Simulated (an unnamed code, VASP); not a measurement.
One calculation of Ru, two programs

```xyz
2
Lattice="2.6741 0.0000 0.0000 -1.3370 2.3158 0.0000 0.0000 0.0000 4.2268" Properties=species:S:1:pos:R:3 pbc="T T T"
Ru    0.0000    1.5439    1.0567
Ru    1.3370    0.7719    3.1701
```

Alike in both runs: functional LDA; k mesh 18 × 18 × 10; occupations gaussian, width 0.1 eV; no spin polarisation.

The unnamed code relaxed the structure, and its values are those at the end. VASP's run is a single point on that final structure, the one shown.

```csv
,VASP,unnamed code
version,VASP 6.6.1,unnamed code
potentials or method,"VASP PAW LDA potentials, release 64 (Ru_pv), cutoff 500 eV","scalar-relativistic, plane waves, PAW"
valence electrons in the cell,28,32
```

VASP gave:

* gap on the k mesh at the Fermi level (eV): none
* pressure (GPa): 1.0

Task: Which values does the unnamed code return?

Result: gap on the k mesh at the Fermi level (eV): none; pressure (GPa): 0.0.

LDA's correlation is that of Perdew and Zunger in VASP and of Perdew and Wang (1992) in the unnamed code. A gap of «none» marks a metal or a gap that the smearing closes. VASP's potentials hold 28 valence electrons a cell and the unnamed code's 32, so a difference there can come from the potentials and not from the codes.

How long it took:

|  | unnamed code | VASP |
| --- | --- | --- |
| wall time | 13 s | not given |
| run on | 2 threads | 1 core |
| processor | AMD EPYC 7R13 (Zen 3) | Intel Xeon 8259CL |
| launch command | `dft run input.yaml --threads 2 --pin off --max-ram 22528MiB --backend cpu --events-out ev --progress --plain --runs-dir out` | `mpirun -np 1 vasp_std > vasp.out` |

Each time is that of a single run on a host shared with other jobs, which can slow it. The unnamed code's time covers its whole relaxation, of 7 steps. The unnamed code was a development build. These times show the scale of the cost.
